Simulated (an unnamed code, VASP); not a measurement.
Sn6Ge: VASP beside the unnamed code

```
Sn Ge
1.0
     3.13697    1.81113    5.56582
    -3.13697    1.81113    5.56582
     0.00000   -3.62226    5.56582
Sn Ge
6 1
Direct
  0.30478 0.91845 0.50874
  0.50874 0.30478 0.91845
  0.08155 0.49126 0.69522
  0.49126 0.69522 0.08155
  0.69522 0.08155 0.49126
  0.91845 0.50874 0.30478
  0.00000 0.00000 0.00000
```

Change from the starting cell: species swapped into the TeF6 type (R-3, No. 148).

Alike in both runs: functional PBE; k mesh 6 × 6 × 6; occupations gaussian, width 0.1 eV; no spin polarisation.

The unnamed code relaxed the structure, and its values are those at the end. VASP's run is a single point on that final structure, the one shown.

|  | VASP | unnamed code |
| --- | --- | --- |
| version | VASP 6.6.1 | unnamed code |
| potentials or method | VASP PAW PBE potentials, release 64 (Sn_d, Ge_d) | scalar-relativistic, plane waves, PAW |
| plane-wave cutoff (eV) | 520 | 420 |
| valence electrons in the cell | 98 | 98 |

|  | VASP | unnamed code | unnamed code less VASP |
| --- | --- | --- | --- |
| gap on the k mesh at the Fermi level (eV) | none | none | - |
| pressure (GPa) | 0.0 | 0.0 | +0.05 |

A gap of «none» marks a metal or a gap that the smearing closes. With one functional, cell and mesh, what is left measures potentials, basis and numerics.

Cost of the runs:

- unnamed code: 5.1 min of wall time on 1 thread of an Arm Neoverse V2, started by `dft run input.yaml --threads 1 --pin off --max-ram 2560MiB --backend cpu --events-out ev --progress --plain --runs-dir out`.

Each time is that of a single run on a shared host, so it is rough. The unnamed code's time covers its whole relaxation, of 9 steps. The unnamed code was a development build.
